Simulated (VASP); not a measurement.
A run of VASP 6.6.1 is set up as follows.

File INCAR:

```
SYSTEM = GaP
PREC = Accurate
ENCUT = 500
EDIFF = 1E-6
ISMEAR = 0
SIGMA = 0.05
LREAL = .False.
LASPH = .True.
NELM = 120
ALGO = Normal
ISIF = 2
LWAVE = .False.
LCHARG = .True.
GGA = PE
LELF = .True.
LVHAR = .True.
NBANDS = 46
GGA_COMPAT = .False.
```

File KPOINTS:

```
Automatic mesh
0
Gamma
  6 6 6
  0 0 0
```

Contents of POSCAR:

```
GaP
1.0
    5.5050736220      0.0000000000      0.0000000000
    0.0000000000     -5.5050736220      0.0000000000
    0.0000000000      0.0000000000     -5.5050736220
Ga P
4 4
Direct
    0.0000000000      0.0000000000      0.0000000000
    0.5000000000      0.5000000000      0.0000000000
    0.5000000000      0.0000000000      0.5000000000
    0.0000000000      0.5000000000      0.5000000000
    0.7667801649      0.7332198351      0.7332198351
    0.2500000000      0.2500000000      0.7500000000
    0.2500000000      0.7500000000      0.2500000000
    0.7500000000      0.2500000000      0.2500000000
```

Potentials or basis: VASP PAW PBE potentials, release 64 (Ga_d, P).

The run is started by

```sh
$ cat potpaw_PBE.64/Ga_d/POTCAR potpaw_PBE.64/P/POTCAR > POTCAR
$ mpirun -np 1 vasp_std > vasp.out
```

(1) What does it give for the largest force?

(2) What does it give for the pressure?

(3) Estimate the band gap on the k mesh.

Results:

(1) 2.236 eV/Å.

(2) 0.3 GPa.

(3) 1.47 eV.

Caveat: the cell differs from its parent crystal (atom 5 (P) moved +0.160 Å along Cartesian [1 1 1]); forces of over 1 eV/Å act on the atoms, so gaps and moduli don't describe the material at rest.

Timing: the PBE single point behind this (8 atoms in its input) needed 3.8 min of wall time on one MPI rank of Intel Xeon 6975P-C (Granite Rapids). The host was shared, so the time is rough.
